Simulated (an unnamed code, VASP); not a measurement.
InPd in VASP and in the unnamed code

```
In Pd
1.0
     3.21717    0.00000    0.00000
     0.00000    3.21717    0.00000
     0.00000    0.00000    3.21717
In Pd
1 1
Direct
  0.50000 0.50000 0.50000
  0.00000 0.00000 0.00000
```

Alike in both runs: task single point; functional r2SCAN; k mesh 10 × 10 × 10; occupations fermi-dirac, width 0.045 eV; no spin polarisation.

|  | VASP | unnamed code |
| --- | --- | --- |
| version | VASP 6.6.1 | unnamed code |
| potentials or method | VASP PAW PBE potentials, release 64 (In_d, Pd), cutoff 550 eV | PAW plane waves |
| valence electrons in the cell | 23 | 31 |

```csv
,VASP,unnamed code,unnamed code less VASP
pressure (GPa),7.9,7.1,-0.78
```

VASP's potentials were made for PBE, not for r2SCAN. VASP's potentials hold 23 valence electrons a cell and the unnamed code's 31, so a difference there can come from the potentials and not from the codes.
